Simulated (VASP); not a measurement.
# C (R-3m) in VASP: single point with LDA

Aim: the single point of C with LDA.

Everything below comes from runs of VASP 6.6.1. Logs are shortened: lines on timing, memory, paths and dates and some standing lists are left out, and cuts for length are marked.

## (1) The cell of the first run

The structure is trigonal, space group R-3m (No. 166). The conventional cell has a = 3.176 Å, b = 3.176 Å, c = 15.639 Å, α = 90.00°, β = 90.00°, γ = 120.00°. Within 4.1 Å of C (site symmetry 3m) lie 12 C at 3.08 to 3.30 Å.

## (2) Single point, LDA

INCAR

```
PREC = Accurate ; ENCUT = 600
EDIFF = 1E-6 ; ISMEAR = -1
SIGMA = 0.15 ; LREAL = False
LASPH = True ; NELM = 120
ALGO = Normal ; ISIF = 2
LWAVE = False ; LCHARG = False
NBANDS = 11 ; GGA_COMPAT = False
```

KPOINTS

```
regular mesh
0
Gamma
  8 8 8
```

POSCAR

```
C
1.0
    1.5880790000      0.9168780000      5.2130720000
   -1.5880790000      0.9168780000      5.2130720000
    0.0000000000     -1.8337560000      5.2130720000
C
2
Direct
    0.2457520000      0.2457520000      0.2457520000
    0.7542480000      0.7542480000      0.7542480000
```

Potentials or basis: VASP PAW LDA potentials, release 64 (C).

Run with:

```console
cat potpaw_LDA.64/C/POTCAR > POTCAR
mpirun -np 1 vasp_std > vasp.out
```

OUTCAR:

```text
PREC = Accurate
   ENCUT = 600
   EDIFF = 1E-6
   ISMEAR = -1
   LREAL = False
   LASPH = True
   NELM = 120
   ISIF = 2

 ion  position               nearest neighbor table
   1  0.246  0.246  0.246-
   2  0.754  0.754  0.754-

  LATTYP: Found a trigonal (rhomboedric) cell.
 ALAT       =     5.5261903563
 COS(alpha) =     0.8348332479

  Lattice vectors:

 A1 = (   1.5880790000,   0.9168780000,   5.2130720000)
 A2 = (  -1.5880790000,   0.9168780000,   5.2130720000)
 A3 = (   0.0000000000,  -1.8337560000,   5.2130720000)

Analysis of symmetry for initial positions (statically):
=====================================================================
 Subroutine PRICEL returns:
 Original cell was already a primitive cell.

 Routine SETGRP: Setting up the symmetry group for a
 trigonal (rhombohedral) supercell.

 Subroutine GETGRP returns: Found 12 space group operations
 (whereof 12 operations were pure point group operations)
 out of a pool of 12 trial point group operations.

The static configuration has the point symmetry D_3d.

Analysis of symmetry for dynamics (positions and initial velocities):
=====================================================================
 Subroutine PRICEL returns:
 Original cell was already a primitive cell.

 Routine SETGRP: Setting up the symmetry group for a
 trigonal (rhombohedral) supercell.

 Subroutine GETGRP returns: Found 12 space group operations
 (whereof 12 operations were pure point group operations)
 out of a pool of 12 trial point group operations.

The dynamic configuration has the point symmetry D_3d.

 Subroutine INISYM returns: Found 12 space group operations
 (whereof 12 operations are pure point group operations),
 and found     1 'primitive' translations

----------------------------------------------------------------------------------------

                                     Primitive cell

  volume of cell :      45.5437

  direct lattice vectors                    reciprocal lattice vectors
     1.588079000  0.916878000  5.213072000     0.314845798  0.181776274  0.063941824
    -1.588079000  0.916878000  5.213072000    -0.314845798  0.181776274  0.063941824
     0.000000000 -1.833756000  5.213072000     0.000000000 -0.363552548  0.063941824

  length of vectors
     5.526190356  5.526190356  5.526190437     0.369132831  0.369132831  0.369132784

  position of ions in fractional coordinates (direct lattice)
     0.245752000  0.245752000  0.245752000
     0.754248000  0.754248000  0.754248000

  ion indices of the primitive-cell ions
   primitive index   ion index
                 1           1
                 2           2

----------------------------------------------------------------------------------------

 KPOINTS: regular mesh

Automatic generation of k-mesh.
 Grid dimensions read from file:
 generate k-points for:    8    8    8

 Generating k-lattice:

  Cartesian coordinates                     Fractional coordinates (reciprocal lattice)
     0.039355725  0.022722034  0.007992728     0.125000000  0.000000000  0.000000000
    -0.039355725  0.022722034  0.007992728     0.000000000  0.125000000  0.000000000
     0.000000000 -0.045444069  0.007992728     0.000000000  0.000000000  0.125000000

  Length of vectors
     0.046141604  0.046141604  0.046141598

  Shift w.r.t. Gamma in fractional coordinates (k-lattice)
     0.000000000  0.000000000  0.000000000

 Subroutine IBZKPT returns following result:
 ===========================================

 Found     65 irreducible k-points:

 Following reciprocal coordinates:
            Coordinates               Weight
  0.000000  0.000000  0.000000      1.000000
  0.125000  0.000000  0.000000      6.000000
  0.250000  0.000000  0.000000      6.000000
  0.375000  0.000000  0.000000      6.000000
  0.500000  0.000000  0.000000      3.000000
  0.125000  0.125000  0.000000      6.000000
[... 16 lines left out ...]
  0.250000  0.125000  0.125000      6.000000
  0.375000  0.125000  0.125000      6.000000
 [... further k-points ...]
   k-points           NKPTS =     65   k-points in BZ     NKDIM =     65   number of bands    NBANDS=     11
   number of dos      NEDOS =    301   number of ions     NIONS =      2
   total plane-waves  NPLWV = 110592
   dimension x,y,z NGX =    48 NGY =   48 NGZ =   48
   dimension x,y,z NGXF=    96 NGYF=   96 NGZF=   96
   ions per type =               2
   NGX,Y,Z   is equivalent  to a cutoff of  14.44, 14.44, 14.44 a.u.
   NGXF,Y,Z  is equivalent  to a cutoff of  28.88, 28.88, 28.88 a.u.
 SYSTEM =  unknown system
   PREC   = accura    normal or accurate (medium, high low for compatibility)
   ISTART =      0    job   : 0-new  1-cont  2-samecut
   ICHARG =      2    charge: 1-file 2-atom 10-const
   ISPIN  =      1    spin polarized calculation?
   LNONCOLLINEAR =      F non collinear calculations
   LSORBIT =      F    spin-orbit coupling
   LASPH  =      T    aspherical Exc in radial PAW
   ENCUT  =  600.0 eV  44.10 Ry    6.64 a.u.  11.04 11.04 11.04*2*pi/ulx,y,z
   NELM   =    120;   NELMIN=  2; NELMDL= -5     # of ELM steps
   EDIFF  = 0.1E-05   stopping-criterion for ELM
   LREAL  =      F    real-space projection
   EDIFFG = 0.1E-04   stopping-criterion for IOM
   NSW    =      0    number of steps for IOM
   IBRION =     -1    ionic relax: 0-MD 1-quasi-New 2-CG
   NFREE  =      0    steps in history (QN), initial steepest desc. (CG)
   ISIF   =      2    stress and relaxation
   ISYM   =      2    0-nonsym 1-usesym 2-fastsym
   POTIM  = 0.5000    time-step for ionic-motion
   TEBEG  =    0.0;   TEEND  =   0.0 temperature during run
   PSTRESS=    0.0 pullay stress
   NELECT =       8.0000    total number of electrons
   NUPDOWN=      -1.0000    fix difference up-down
   EMIN   =  10.00;   EMAX   =-10.00  energy-range for DOS
   EFERMI =   0.00;   METHOD = LEGACY
   ISMEAR =    -1;   SIGMA  =   0.15  broadening in eV -4-tet -1-fermi 0-gaus
   EFERMI_NEDOS =   21; number of points for ismear=-14 and -15
   IALGO  =     38    algorithm
   IMIX   =      4    mixing-type and parameters
     AMIX     =   0.40;   BMIX     =  1.00
     AMIX_MAG =   1.60;   BMIX_MAG =  1.00
  volume/ion in A,a.u.               =      22.77       153.67
  Fermi-wavevector in a.u.,A,eV,Ry     =   0.916844  1.732583 11.437088  0.840602
  Thomas-Fermi vector in A             =   2.041745
   LORBIT       =      0    0 simple, 1 ext, 2 COOP (PROOUT), +10 PAW based schemes
   GGA     = CA    functional components
   LHFCALC =     F    Hartree Fock is set to
   AEXX    =    0.0000 exact exchange contribution
   IVDW    =     0    specifies the selected vdW correction
   LEPSILON=     F    determine dielectric tensor
   LRPA    =     F    only Hartree local field effects (RPA)
 non-spin polarized calculation
  energy-cutoff  :      600.00
  volume of cell :       45.54
 maximum number of plane-waves:      1539
 NGX is ok and might be reduce to    48

 number of electron       8.0000000 magnetization

 Free energy of the ion-electron system (eV)
  ---------------------------------------------------
  ext. energy  EPLUGINS =         0.00000000
  ---------------------------------------------------
  free energy    TOTEN  =        -5.63671189 eV

  energy without entropy =       -5.49547789  energy(sigma->0) =       -5.56609489

 E-fermi :  -1.9504     XC(G=0):  -8.1520

 val. band max:       -1.9609441276   @ k =  -0.1250   0.2500   0.1250
 cond. band min:      -1.9226093110   @ k =  -0.3750   0.2500   0.0000
 fundamental gap:      0.0383348167
 Fermi energy:        -1.9504043306

 k-point     1 :       0.0000    0.0000    0.0000
  band No.  band energies     occupation
      1     -11.7625      2.00000
      2      -9.8273      2.00000
      3      -3.9732      2.00000
      4      -0.1404      0.00001
      5      -0.1404      0.00001
      6       0.2430      0.00000
      7       0.2610      0.00000
      8       0.2610      0.00000
      9       7.8191      0.00000
     10       9.8823      0.00000
     11      11.8108      0.00000

 k-point     2 :       0.1250    0.0000    0.0000
  band No.  band energies     occupation
      1     -11.5699      2.00000
      2      -9.7243      2.00000
      3      -3.7627      1.99999
      4      -0.6691      0.00039
      5      -0.2388      0.00002
      6      -0.2378      0.00002
      7       0.1450      0.00000
      8       0.1767      0.00000
      9       8.2322      0.00000
     10      10.3828      0.00000
     11      11.3373      0.00000

 k-point     3 :       0.2500    0.0000    0.0000
  band No.  band energies     occupation
      1     -11.0268      2.00000
      2      -9.4763      2.00000
      3      -3.1737      1.99943
      4      -1.8352      0.63369
      5      -1.3627      0.03899
      6      -0.4565      0.00009
      7      -0.1264      0.00001
      8      -0.0829      0.00001
      9       9.0487      0.00000
     10      10.3426      0.00000
     11      11.3659      0.00000

 k-point     4 :       0.3750    0.0000    0.0000
  band No.  band energies     occupation
      1     -10.2632      2.00000
      2      -9.3037      2.00000
      3      -2.9273      1.99703
      4      -2.5473      1.96328
      5      -2.2537      1.76617
      6      -0.6525      0.00035
      7      -0.5920      0.00023
      8      -0.3893      0.00006
      9       9.4757      0.00000
     10       9.7979      0.00000
     11      11.5188      0.00000

 k-point     5 :       0.5000    0.0000    0.0000
  band No.  band energies     occupation
      1      -9.6344      2.00000
      2      -9.4892      2.00000
      3      -3.2827      1.99972
      4      -3.0793      1.99892
      5      -1.4481      0.06787
      6      -1.2877      0.02383
      7      -0.7264      0.00057
      8      -0.4973      0.00012
      9       9.5301      0.00000
     10       9.6586      0.00000
     11      11.3133      0.00000
[... 211 lines left out ...]
 k-point    21 :       0.5000    0.5000    0.0000
  band No.  band energies     occupation
      1      -9.8271      2.00000
      2      -9.1906      2.00000
      3      -3.9885      2.00000
      4      -3.4654      1.99992
      5      -1.0375      0.00454
      6      -1.0361      0.00450
      7      -0.1467      0.00001
      8      -0.1353      0.00001
      9       7.8413      0.00000
     10       9.8059      0.00000
     11      10.1880      0.00000

 k-point    22 :       0.1250    0.1250    0.1250
  band No.  band energies     occupation
      1     -11.7121      2.00000
      2      -9.9332      2.00000
      3      -3.7952      1.99999
      4      -0.1276      0.00001
      5      -0.1276      0.00001
      6       0.0758      0.00000
      7       0.2458      0.00000
      8       0.2458      0.00000
      9       7.9429      0.00000
     10       9.8747      0.00000
     11      11.8207      0.00000

 k-point    23 :       0.2500    0.1250    0.1250
  band No.  band energies     occupation
      1     -11.4880      2.00000
      2      -9.8861      2.00000
      3      -3.4932      1.99993
      4      -0.6992      0.00048
      5      -0.3160      0.00004
      6      -0.1688      0.00001
      7       0.0512      0.00000
      8       0.0691      0.00000
      9       8.3900      0.00000
     10      10.3341      0.00000
     11      11.5149      0.00000

 k-point    24 :       0.3750    0.1250    0.1250
  band No.  band energies     occupation
      1     -10.9197      2.00000
      2      -9.6592      2.00000
      3      -2.9379      1.99724
      4      -1.8220      0.59621
      5      -1.3431      0.03429
      6      -0.3882      0.00006
      7      -0.2709      0.00003
      8      -0.2002      0.00002
      9       9.0867      0.00000
     10      10.6219      0.00000
     11      11.5691      0.00000

 [... further k-points ...]

------------------------ aborting loop because EDIFF is reached ----------------------------------------

  FORCE on cell =-STRESS in cart. coord.  units (eV):
  Direction    XX          YY          ZZ          XY          YZ          ZX
  --------------------------------------------------------------------------------------
  -------------------------------------------------------------------------------------
  Total       -5.7188377     -5.7188397     -5.7054934      0.0000000      0.0000000      0.0000000
  in kB     -201.1822798   -201.1823509   -200.7128426      0.0000000      0.0000000      0.0000000
  external PRESSURE =    -201.0258244 kB  Pullay stress =       0.0000000 kB

 VOLUME and BASIS-vectors are now :
 -----------------------------------------------------------------------------
  energy-cutoff  :      600.00
  volume of cell :       45.54
      direct lattice vectors                 reciprocal lattice vectors
     1.588079000  0.916878000  5.213072000     0.314845798  0.181776274  0.063941824
    -1.588079000  0.916878000  5.213072000    -0.314845798  0.181776274  0.063941824
     0.000000000 -1.833756000  5.213072000     0.000000000 -0.363552548  0.063941824

 POSITION                                       TOTAL-FORCE (eV/Angst)
 -----------------------------------------------------------------------------------
      0.00000      0.00000      3.84337         0.000000     -0.000000     -0.596525
      0.00000      0.00000     11.79585         0.000000      0.000000      0.596525
 -----------------------------------------------------------------------------------
    total drift:                               -0.000000     -0.000000      0.000000

  FREE ENERGIE OF THE ION-ELECTRON SYSTEM (eV)
  ---------------------------------------------------
  free  energy   TOTEN  =        -5.6367118948 eV

  energy  without entropy=       -5.4954778914  energy(sigma->0) =       -5.56609489
```

It took 64 s on 1 thread of Intel Xeon 8481C, shared host; peak memory 0.24 GiB.

What came out:

```yaml
Free_energy: -5.6367 eV
Pressure: -20.1 GPa
Largest_force: 0.597 eV/Å
Band_gap_on_the_k_mesh: zero (bands 4 and 5 overlap by 2.29 eV)
```

Forces on the atoms (eV/Å):
```
C    0.000  0.000 -0.597
C    0.000  0.000  0.597
```

Caveat: the cell stands under tension; the nearest neighbours stand farther apart than a usual bond.

The gap in the log of VASP goes by the Fermi energy; the results here count the filled bands.